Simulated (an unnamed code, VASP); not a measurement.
**Zr3N2 in VASP and in the unnamed code**

```
Zr N
1.0
     2.68749    1.55162    4.98592
    -2.68749    1.55162    4.98592
     0.00000   -3.10325    4.98592
Zr N
6 4
Direct
  0.42131 0.07869 0.75000
  0.07869 0.75000 0.42131
  0.75000 0.42131 0.07869
  0.25000 0.57869 0.92131
  0.92131 0.25000 0.57869
  0.57869 0.92131 0.25000
  0.33792 0.33792 0.33792
  0.16208 0.16208 0.16208
  0.83792 0.83792 0.83792
  0.66208 0.66208 0.66208
```

Change from the starting cell: equal strain along all axes, cell held, atoms relaxed: -4.0 %.

Alike in both runs: functional PBEsol; k mesh 12 × 12 × 12; occupations gaussian, width 0.1 eV; no spin polarisation.

The unnamed code relaxed the structure, and its values are those at the end. VASP's run is a single point on that final structure, the one shown.

|  | VASP | unnamed code |
| --- | --- | --- |
| version | VASP 6.6.1 | unnamed code |
| potentials or method | VASP PAW PBE potentials, release 64 (Zr_sv, N) | scalar-relativistic, plane waves, PAW |
| plane-wave cutoff (eV) | 520 | 420 |
| valence electrons in the cell | 92 | 92 |

```csv
,VASP,unnamed code,unnamed code less VASP
gap on the k mesh at the Fermi level (eV),none,none,-
pressure (GPa),33.6,33.1,-0.46
rms of the force components (eV/Å),0.005,0.000,-0.0049
```

VASP's potentials were made for PBE, not for PBEsol. A gap of «none» marks a metal or a gap that the smearing closes. Both programs put the cell under a high pressure, so it lies far from rest at this level. The functional is the same, so the differences come from potentials, cutoffs and numerics. The unnamed code's warnings: stress scf threshold loose.

Time and hardware:

- unnamed code: 159 s of wall time on 2 threads of an Arm Neoverse V1, started by `dft run input.yaml --threads 2 --pin off --max-ram 5120MiB --backend cpu --events-out ev --progress --plain --runs-dir out`.

Each time is that of a single run on a host shared with other jobs, which can slow it. The unnamed code's time covers its whole relaxation, of 4 steps. The unnamed code was a development build. These times show the scale of the cost.
